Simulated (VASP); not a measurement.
A run of VASP 6.6.1:

The input INCAR:

```
SYSTEM = HfTi3O8
PREC = Accurate ; ENCUT = 600
EDIFF = 1E-6 ; ISMEAR = 0
SIGMA = 0.1 ; LREAL = .FALSE.
LASPH = .TRUE. ; NELM = 200
ALGO = Normal ; ISIF = 2
LWAVE = .FALSE. ; LCHARG = .FALSE.
ISPIN = 2 ; MAGMOM = 0 1 1 1 0 0 0 0 0 0 0 0
LORBIT = 11 ; LMAXMIX = 4
GGA = PE ; NBANDS = 63
GGA_COMPAT = .FALSE.
```

The input KPOINTS:

```
Automatic mesh
0
G
  4 4 2
  0 0 0
```

The input POSCAR:

```
HfTi3O8
1.0
    3.7723651200      0.0000000000      0.0000000000
    0.0000000000      3.7723651200      0.0000000000
    0.0000000000      0.0000000000      9.4822406000
Hf Ti O
1 3 8
Direct
    0.5000000000      0.5000000000      0.5000000000
    0.0000000000      0.0000000000      0.0000000000
    0.0000000000      0.5000000000      0.2500000000
    0.5000000000      0.0000000000      0.7500000000
    0.0000000000      0.0000000000      0.2066000000
    0.5000000000      0.5000000000      0.7066000000
    0.0000000000      0.5000000000      0.4566000000
    0.5000000000      0.0000000000      0.9566000000
    0.0000000000      0.5000000000      0.0434000000
    0.5000000000      0.0000000000      0.5434000000
    0.0000000000      0.0000000000      0.7934000000
    0.5000000000      0.5000000000      0.2934000000
```

Potentials or basis: VASP PAW PBE potentials, release 64 (Hf_pv, Ti_sv, O).

The run is started by

```sh
$ cat potpaw_PBE.64/Hf_pv/POTCAR potpaw_PBE.64/Ti_sv/POTCAR potpaw_PBE.64/O/POTCAR > POTCAR
$ mpirun -np 1 vasp_std > vasp.out
```

Hardware: 1 thread of Oxide Virtual Turin-like Processor, with other jobs on the host.

Q: How long does it take, and how much memory?

A: Run time: 5.2 min on 1 thread of Oxide Virtual Turin-like Processor (shared host), peak memory 0.38 GiB. Counts: scf iterations 17, k points 12.
